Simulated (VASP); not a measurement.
**BN: G0W0 quasiparticle levels with PBE**

System: BN, a slab with vacuum.

```
CELL_PARAMETERS angstrom
2.50400 0.00000 0.00000
-1.25200 2.16853 0.00000
0.00000 0.00000 10.00000
ATOMIC_POSITIONS crystal
B 0.33333 0.66667 0.50000
N 0.66667 0.33333 0.50000
```

```yaml
Program: VASP 6.6.1
Task: G0W0 quasiparticle levels
Functional: PBE
Potentials_or_basis: VASP PAW PBE potentials, release 64 (B_GW, N_GW)
Cutoff: 500 eV
k_mesh: 6 × 6 × 1
Occupations: gaussian, width 0.01 eV
Spin: no spin polarisation
Dipole_correction: no
GW_scheme: G0W0
GW_iterations: 1
Cutoff_of_the_response_function: 86.7
Frequency_points: 48
Empty_bands: 179
Further_INCAR_settings: ALGO = EVGW0; EDIFF = 1e-08; NBANDS = 183
```

The quasiparticle gap is 6.10 eV and the least direct quasiparticle gap is 7.26 eV. The band gap of the starting levels on the mesh is 4.56 eV and the least direct gap of the starting levels on the mesh is 4.70 eV.

Run time: 2.6 min on 1 thread of Intel Xeon 8259CL, with other jobs on the host, peak memory 0.51 GiB.

Caveat: the k points lie up to 0.48 Å⁻¹ apart; bands, screening cutoff and mesh are small and nothing is extrapolated, so the quasiparticle values aren't converged.
